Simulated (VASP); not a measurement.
HfC:

```xyz
2
Lattice="0.0000 2.3250 2.3250 2.3250 0.0000 2.3250 2.3250 2.3250 0.0000" Properties=species:S:1:pos:R:3 pbc="T T T"
Hf    2.3250    2.3250    2.3250
C     0.0000    0.0000    0.0000
```

Base run:

- Program: VASP 6.6.1
- Functional: BLYP
- Potentials or basis: VASP PAW PBE potentials, release 64 (Hf_pv, C)
- Cutoff: 600 eV
- k mesh: 8 × 8 × 8
- Occupations: gaussian, width 0.05 eV
- Spin: no spin polarisation

Its results: band gap on the k mesh zero (bands 7 and 8 overlap by 1.38 eV); pressure 7.5 GPa.

Problem. The run is repeated on the same cell with these changes: functional from BLYP to PBEsol; dispersion from none to D3(BJ). What comes out?

Solution. Band gap on the k mesh zero (bands 7 and 8 overlap by 1.45 eV); pressure -11.7 GPa.

Several settings changed at once.

Caveats: the PAW data sets were made with another functional, which shifts forces and pressure a little; spin-orbit coupling is left out, which moves the levels of the heavy elements; the cell stands under pressure (at least some runs); the cell stands under tension (at least some runs).

Wall time of the runs with 2 atoms in the input: PBEsol+D3(BJ) single point, 8 s; BLYP single point, 28 s. They ran on one MPI rank of Intel Xeon 8481C. Launch command: `mpirun -np 1 vasp_std > vasp.out`. The times give a sense of scale, and aren't a controlled comparison. The hosts were shared with other jobs, which can slow a run.
